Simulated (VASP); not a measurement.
Set up this calculation in VASP 6.6.1, as the native input.

```yaml
Task: relaxation of cell and atoms
Functional: PBE
Potentials_or_basis: VASP PAW PBE potentials, release 64 (Cd, S, O)
Cutoff: 600 eV
k_mesh: 4 × 4 × 3
Occupations: gaussian, width 0.15 eV
Spin: no spin polarisation
Dipole_correction: no
Further_INCAR_settings: ALGO = Normal; EDIFF = 1e-07; IBRION = 2; EDIFFG = -0.08; NSW = 36; ISIF = 3
```

The structure of Cd2SO lies in POSCAR:

```
Cd2SO
1.0
    4.1421457100      0.0000000000      0.0000000000
   -2.0710728600      3.5872034200      0.0000000000
    0.0000000000      0.0000000000      5.2450552300
Cd S O
2 1 1
Direct
    0.0000000000      0.0000000000      0.2501881100
    0.0000000000      0.0000000000      0.7498118900
    0.6666666700      0.3333333300      0.5000000000
    0.3333333300      0.6666666700      0.0000000000
```

The cell was generated, and may not be a known phase.

The input as run:

INCAR

```
SYSTEM = Cd2SO
PREC = Accurate
ENCUT = 600
EDIFF = 1E-7
ISMEAR = 0
SIGMA = 0.15
LREAL = .FALSE.
LASPH = .TRUE.
NELM = 120
ALGO = Normal
ISIF = 3
LWAVE = .FALSE.
LCHARG = .FALSE.
GGA = PE
IBRION = 2
NSW = 36
EDIFFG = -0.08
GGA_COMPAT = .FALSE.
NELMIN = 4
```

KPOINTS

```
regular mesh
0
G
  4 4 3
  0 0 0
```

Potentials or basis: VASP PAW PBE potentials, release 64 (Cd, S, O).

The run is started by

```console
$ cat potpaw_PBE.64/Cd/POTCAR potpaw_PBE.64/S/POTCAR potpaw_PBE.64/O/POTCAR > POTCAR
$ mpirun -np 1 vasp_std > vasp.out
```

It gave:

```json
{"Relaxed volume": "17.48 Å³/atom", "Relaxed cell": "a = 3.604 Å, b = 3.604 Å, c = 6.217 Å, α = 90.00°, β = 90.00°, γ = 120.00°", "Space group after relaxing (to 0.1 Å)": "P-6m2 (No. 187)", "Energy gained by relaxing": "371.6 meV/atom", "Ionic steps": "8", "Pressure after relaxing": "0.1 GPa", "Largest force after relaxing": "0.016 eV/Å", "Band gap on the k mesh": "zero (filled and empty bands touch)"}
```

Caveat: the k points lie up to 0.50 Å⁻¹ apart in the final cell; semilocal functionals underestimate gaps, and a narrow one can read as zero; a cell axis changed by over 15 % at a fixed basis, so the end point is rough.

Wall time 2.1 min on 1 thread of Intel Xeon 8481C (shared host), peak memory 0.25 GiB.
